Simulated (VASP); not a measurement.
# Pt4CS7 in VASP: a series of runs

The runs below take Pt4CS7 through single point, with PBEsol.

All numbers are computed with VASP 6.6.1; they aren't measurements. Logs are shortened: lines on timing, memory, paths and dates and some standing lists are left out, and cuts for length are marked.

### Step 1. The cell of the first run

The cell holds a slab with vacuum, 12 atoms: a = 7.072 Å, b = 7.072 Å, c = 18.000 Å, α = 90.00°, β = 90.00°, γ = 120.00°.

### Step 2. Single point, PBEsol

Contents of INCAR:

```
SYSTEM = Pt4CS7
PREC     = Accurate       ! precision mode
ENCUT    = 520            ! plane-wave cutoff, eV
EDIFF    = 1E-6           ! SCF threshold, eV
ISMEAR   = -1             ! smearing method
SIGMA    = 0.05           ! smearing width, eV
LREAL    = .False.        ! projectors in reciprocal space
LASPH    = .True.         ! aspherical terms in the spheres
NELM     = 120            ! most SCF steps
ALGO     = Normal         ! electronic algorithm
ISIF     = 2              ! what is computed and relaxed
LWAVE    = .False.        ! write WAVECAR
LCHARG   = .False.        ! write CHGCAR
GGA      = PS             ! functional
NBANDS   = 55             ! bands
GGA_COMPAT= .False.      
NELMDL   = -8
```

Contents of KPOINTS:

```
Automatic mesh
0
Gamma
  2 2 1
  0 0 0
```

Contents of POSCAR:

```
Pt4CS7
1.0
    7.0717620000      0.0000000000      0.0000000000
   -3.5358800000      6.1243260000      0.0000000000
    0.0000000000      0.0000000000     18.0000000000
Pt C S
4 1 7
Direct
    0.9805410000      0.9916150000      0.5004360000
    0.0109370000      0.4855390000      0.4941690000
    0.4953980000      0.9903610000      0.4963650000
    0.5076980000      0.5211530000      0.5024950000
    0.1811260000      0.3208390000      0.5735940000
    0.1520840000      0.8271980000      0.5729400000
    0.6660050000      0.3431280000      0.5721940000
    0.6500650000      0.8436520000      0.5567720000
    0.3178480000      0.1389210000      0.4353570000
    0.3335430000      0.6629790000      0.4424720000
    0.8678740000      0.1908760000      0.4337950000
    0.8451340000      0.6710490000      0.4295280000
```

Potentials or basis: VASP PAW PBE potentials, release 64 (Pt, C, S).

Run with:

```
$ cat potpaw_PBE.64/Pt/POTCAR potpaw_PBE.64/C/POTCAR potpaw_PBE.64/S/POTCAR > POTCAR
$ mpirun -np 1 vasp_std > vasp.out
```

OUTCAR:

```text
SYSTEM = Pt4CS7
   PREC = Accurate
   ENCUT = 520
   EDIFF = 1E-6
   ISMEAR = -1
   LREAL = .False.
   LASPH = .True.
   NELM = 120
   ISIF = 2
   GGA = PS
   NELMDL = -8

 ion  position               nearest neighbor table
   1  0.981  0.992  0.500-   8 2.27  11 2.28  12 2.35   9 2.38   5 2.42   6 2.44   4 3.34   2 3.39
                             3 3.43
   2  0.011  0.486  0.494-  11 2.11  10 2.19  12 2.45   5 2.50   6 2.54   7 2.55   1 3.39   4 3.40

   3  0.495  0.990  0.496-   8 2.14  10 2.23   9 2.28   6 2.51  11 2.55   7 2.56   4 3.36   1 3.43

   4  0.508  0.521  0.502-   8 2.21  10 2.22   5 2.39   7 2.41  12 2.45   9 2.63   1 3.34   3 3.36
                             2 3.40
   5  0.181  0.321  0.574-   4 2.39   1 2.42   2 2.50
   6  0.152  0.827  0.573-   1 2.44   3 2.51   2 2.54
   7  0.666  0.343  0.572-   4 2.41   2 2.55   3 2.56
   8  0.650  0.844  0.557-   3 2.14   4 2.21   1 2.27
   9  0.318  0.139  0.435-   3 2.28   1 2.38   4 2.63
  10  0.334  0.663  0.442-   2 2.19   4 2.22   3 2.23
  11  0.868  0.191  0.434-   2 2.11   1 2.28   3 2.55
  12  0.845  0.671  0.430-   1 2.35   2 2.45   4 2.45

  LATTYP: Found a hexagonal cell.
 ALAT       =     7.0717620000
 C/A-ratio  =     2.5453345291

  Lattice vectors:

 A1 = (   7.0717620000,   0.0000000000,   0.0000000000)
 A2 = (  -3.5358800000,   6.1243260000,   0.0000000000)
 A3 = (   0.0000000000,   0.0000000000,  18.0000000000)

Analysis of symmetry for initial positions (statically):
=====================================================================
 Subroutine PRICEL returns:
 Original cell was already a primitive cell.

 Routine SETGRP: Setting up the symmetry group for a
 hexagonal supercell.

 Subroutine GETGRP returns: Found  1 space group operations
 (whereof  1 operations were pure point group operations)
 out of a pool of 24 trial point group operations.

The static configuration has the point symmetry C_1 .

Analysis of symmetry for dynamics (positions and initial velocities):
=====================================================================
 Subroutine PRICEL returns:
 Original cell was already a primitive cell.

 Routine SETGRP: Setting up the symmetry group for a
 hexagonal supercell.

 Subroutine GETGRP returns: Found  1 space group operations
 (whereof  1 operations were pure point group operations)
 out of a pool of 24 trial point group operations.

The dynamic configuration has the point symmetry C_1 .

 Subroutine INISYM returns: Found  1 space group operations
 (whereof  1 operations are pure point group operations),
 and found     1 'primitive' translations

----------------------------------------------------------------------------------------

                                     Primitive cell

  volume of cell :     779.5760

  direct lattice vectors                    reciprocal lattice vectors
     7.071762000  0.000000000  0.000000000     0.141407474  0.081641614  0.000000000
    -3.535880000  6.124326000  0.000000000     0.000000000  0.163283274  0.000000000
     0.000000000  0.000000000 18.000000000     0.000000000  0.000000000  0.055555556

  length of vectors
     7.071762000  7.071761897 18.000000000     0.163283272  0.163283274  0.055555556

  position of ions in fractional coordinates (direct lattice)
     0.980541000  0.991615000  0.500436000
     0.010937000  0.485539000  0.494169000
     0.495398000  0.990361000  0.496365000
     0.507698000  0.521153000  0.502495000
     0.181126000  0.320839000  0.573594000
     0.152084000  0.827198000  0.572940000
     0.666005000  0.343128000  0.572194000
     0.650065000  0.843652000  0.556772000
     0.317848000  0.138921000  0.435357000
     0.333543000  0.662979000  0.442472000
     0.867874000  0.190876000  0.433795000
     0.845134000  0.671049000  0.429528000

  ion indices of the primitive-cell ions
   primitive index   ion index
                 1           1
                 2           2
                 3           3
                 4           4
                 5           5
                 6           6
                 7           7
                 8           8
                 9           9
                10          10
                11          11
                12          12

----------------------------------------------------------------------------------------

 KPOINTS: Automatic mesh

Automatic generation of k-mesh.
 Grid dimensions read from file:
 generate k-points for:    2    2    1

 Generating k-lattice:

  Cartesian coordinates                     Fractional coordinates (reciprocal lattice)
     0.070703737  0.040820807  0.000000000     0.500000000  0.000000000  0.000000000
     0.000000000  0.081641637  0.000000000     0.000000000  0.500000000  0.000000000
     0.000000000  0.000000000  0.055555556     0.000000000  0.000000000  1.000000000

  Length of vectors
     0.081641636  0.081641637  0.055555556

  Shift w.r.t. Gamma in fractional coordinates (k-lattice)
     0.000000000  0.000000000  0.000000000

 Subroutine IBZKPT returns following result:
 ===========================================

 Found      4 irreducible k-points:

 Following reciprocal coordinates:
            Coordinates               Weight
  0.000000  0.000000  0.000000      1.000000
  0.500000 -0.000000  0.000000      1.000000
  0.000000  0.500000  0.000000      1.000000
  0.500000  0.500000  0.000000      1.000000
   k-points           NKPTS =      4   k-points in BZ     NKDIM =      4   number of bands    NBANDS=     55
   number of dos      NEDOS =    301   number of ions     NIONS =     12
   total plane-waves  NPLWV = 408240
   dimension x,y,z NGX =    54 NGY =   54 NGZ =  140
   dimension x,y,z NGXF=   108 NGYF=  108 NGZF=  280
   ions per type =               4   1   7
   NGX,Y,Z   is equivalent  to a cutoff of  12.69, 12.69, 12.93 a.u.
   NGXF,Y,Z  is equivalent  to a cutoff of  25.39, 25.39, 25.86 a.u.
 SYSTEM =  Pt4CS7
   PREC   = accura    normal or accurate (medium, high low for compatibility)
   ISTART =      0    job   : 0-new  1-cont  2-samecut
   ICHARG =      2    charge: 1-file 2-atom 10-const
   ISPIN  =      1    spin polarized calculation?
   LNONCOLLINEAR =      F non collinear calculations
   LSORBIT =      F    spin-orbit coupling
   LASPH  =      T    aspherical Exc in radial PAW
   ENCUT  =  520.0 eV  38.22 Ry    6.18 a.u.  13.15 13.15 33.47*2*pi/ulx,y,z
   NELM   =    120;   NELMIN=  2; NELMDL= -8     # of ELM steps
   EDIFF  = 0.1E-05   stopping-criterion for ELM
   LREAL  =      F    real-space projection
   EDIFFG = 0.1E-04   stopping-criterion for IOM
   NSW    =      0    number of steps for IOM
   IBRION =     -1    ionic relax: 0-MD 1-quasi-New 2-CG
   NFREE  =      0    steps in history (QN), initial steepest desc. (CG)
   ISIF   =      2    stress and relaxation
   ISYM   =      2    0-nonsym 1-usesym 2-fastsym
   POTIM  = 0.5000    time-step for ionic-motion
   TEBEG  =    0.0;   TEEND  =   0.0 temperature during run
   PSTRESS=    0.0 pullay stress
   NELECT =      86.0000    total number of electrons
   NUPDOWN=      -1.0000    fix difference up-down
   EMIN   =  10.00;   EMAX   =-10.00  energy-range for DOS
   EFERMI =   0.00;   METHOD = LEGACY
   ISMEAR =    -1;   SIGMA  =   0.05  broadening in eV -4-tet -1-fermi 0-gaus
   EFERMI_NEDOS =   21; number of points for ismear=-14 and -15
   IALGO  =     38    algorithm
   IMIX   =      4    mixing-type and parameters
     AMIX     =   0.40;   BMIX     =  1.00
     AMIX_MAG =   1.60;   BMIX_MAG =  1.00
  volume/ion in A,a.u.               =      64.96       438.40
  Fermi-wavevector in a.u.,A,eV,Ry     =   0.785154  1.483726  8.387540  0.616467
  Thomas-Fermi vector in A             =   1.889432
   LORBIT       =      0    0 simple, 1 ext, 2 COOP (PROOUT), +10 PAW based schemes
   GGA     = PS    functional components
   LHFCALC =     F    Hartree Fock is set to
   AEXX    =    0.0000 exact exchange contribution
   IVDW    =     0    specifies the selected vdW correction
   LEPSILON=     F    determine dielectric tensor
   LRPA    =     F    only Hartree local field effects (RPA)
 non-spin polarized calculation
  energy-cutoff  :      520.00
  volume of cell :      779.58
 maximum number of plane-waves:     21088
 NGX is ok and might be reduce to    54
   NGX = 27   NGY = 27   NGZ = 67

 number of electron      85.9999998 magnetization

 Free energy of the ion-electron system (eV)
  ---------------------------------------------------
  ext. energy  EPLUGINS =         0.00000000
  ---------------------------------------------------
  free energy    TOTEN  =       -64.09791841 eV

  energy without entropy =      -64.00491245  energy(sigma->0) =      -64.05141543

 E-fermi :  -2.6504     XC(G=0):  -3.5656

 val. band max:       -2.6936551017   @ k =   0.5000   0.5000   0.0000
 cond. band min:      -2.6427756848   @ k =   0.0000   0.0000   0.0000
 fundamental gap:      0.0508794169
 Fermi energy:        -2.6504083860

 k-point     1 :       0.0000    0.0000    0.0000
  band No.  band energies     occupation
      1     -17.7221      2.00000
      2     -16.3213      2.00000
      3     -16.2402      2.00000
      4     -15.6121      2.00000
      5     -15.0910      2.00000
      6     -14.7394      2.00000
[... 47 lines left out ...]
     54       2.6487      0.00000
     55       2.7883      0.00000

 k-point     2 :       0.5000   -0.0000    0.0000
  band No.  band energies     occupation
      1     -17.3816      2.00000
      2     -16.7757      2.00000
      3     -15.9671      2.00000
      4     -15.6861      2.00000
      5     -15.3883      2.00000
      6     -14.8128      2.00000
[... 47 lines left out ...]
     54       3.4227      0.00000
     55       3.7023      0.00000

 k-point     3 :       0.0000    0.5000    0.0000
  band No.  band energies     occupation
      1     -17.4259      2.00000
      2     -16.6687      2.00000
      3     -15.9680      2.00000
      4     -15.7115      2.00000
      5     -15.4336      2.00000
      6     -14.8173      2.00000
[... 47 lines left out ...]
     54       3.3403      0.00000
     55       3.7419      0.00000

 k-point     4 :       0.5000    0.5000    0.0000
  band No.  band energies     occupation
      1     -17.4206      2.00000
      2     -16.4388      2.00000
      3     -16.2228      2.00000
      4     -15.8870      2.00000
      5     -15.2195      2.00000
      6     -14.7961      2.00000
[... 47 lines left out ...]
     54       3.3378      0.00000
     55       3.6928      0.00000

------------------------ aborting loop because EDIFF is reached ----------------------------------------

  FORCE on cell =-STRESS in cart. coord.  units (eV):
  Direction    XX          YY          ZZ          XY          YZ          ZX
  --------------------------------------------------------------------------------------
  -------------------------------------------------------------------------------------
  Total        4.2608576      6.2287972      2.0361358     -2.7349126      0.5939628      6.5802303
  in kB        8.7568752     12.8013666      4.1846475     -5.6207672      1.2207068     13.5236286
  external PRESSURE =       8.5809631 kB  Pullay stress =       0.0000000 kB

 VOLUME and BASIS-vectors are now :
 -----------------------------------------------------------------------------
  energy-cutoff  :      520.00
  volume of cell :      779.58
      direct lattice vectors                 reciprocal lattice vectors
     7.071762000  0.000000000  0.000000000     0.141407474  0.081641614  0.000000000
    -3.535880000  6.124326000  0.000000000     0.000000000  0.163283274  0.000000000
     0.000000000  0.000000000 18.000000000     0.000000000  0.000000000  0.055555556

 POSITION                                       TOTAL-FORCE (eV/Angst)
 -----------------------------------------------------------------------------------
      3.42792      6.07297      9.00785         2.083169      1.301531      1.284346
     -1.63946      2.97360      8.89504        -1.521950      2.087231      4.566569
      0.00154      6.06529      8.93457        -2.102061      3.152998      0.833162
      1.74758      3.19171      9.04491         0.330426     -3.810910      0.504993
      0.14643      1.96492     10.32469         0.147772      0.038596     -3.224715
     -1.84937      5.06603     10.31292         0.437591     -0.253043     -0.750272
      3.49657      2.10143     10.29949         0.713827     -0.464318     -1.004377
      1.61405      5.16680     10.02190         1.968265     -0.197918      3.183450
      1.75654      0.85080      7.83643        -0.830051      1.777300     -0.335076
      0.01452      4.06030      7.96450         0.471671     -0.126424     -2.966255
      5.46248      1.16899      7.80831        -1.160133     -3.163685     -2.089999
      3.60384      4.10972      7.73150        -0.538526     -0.341359     -0.001825
 -----------------------------------------------------------------------------------
    total drift:                                0.000417     -0.000202      0.000020

  FREE ENERGIE OF THE ION-ELECTRON SYSTEM (eV)
  ---------------------------------------------------
  free  energy   TOTEN  =       -64.0979184137 eV

  energy  without entropy=      -64.0049124550  energy(sigma->0) =      -64.05141543
```

Wall time 4.6 min (1 thread of Intel Xeon 6975P-C (Granite Rapids), shared host); peak memory 0.87 GiB.

What came out:

```
Free energy            : -64.0979 eV
Largest force          : 5.247 eV/Å
Band gap on the k mesh : 0.05 eV (least direct gap 0.10 eV)
```

Forces in eV/Å, atoms in the order of the input:
```
Pt   2.083  1.302  1.284
Pt  -1.522  2.087  4.567
Pt  -2.102  3.153  0.833
Pt   0.330 -3.811  0.505
C    0.148  0.039 -3.225
S    0.438 -0.253 -0.750
S    0.714 -0.464 -1.004
S    1.968 -0.198  3.183
S   -0.830  1.777 -0.335
S    0.472 -0.126 -2.966
S   -1.160 -3.164 -2.090
S   -0.539 -0.341 -0.002
```

Caveat: the k points lie up to 0.51 Å⁻¹ apart; the PAW data sets were made with another functional, which shifts forces and pressure a little; spin-orbit coupling is left out, which moves the levels of the heavy elements.

[end of part 1 of 2]
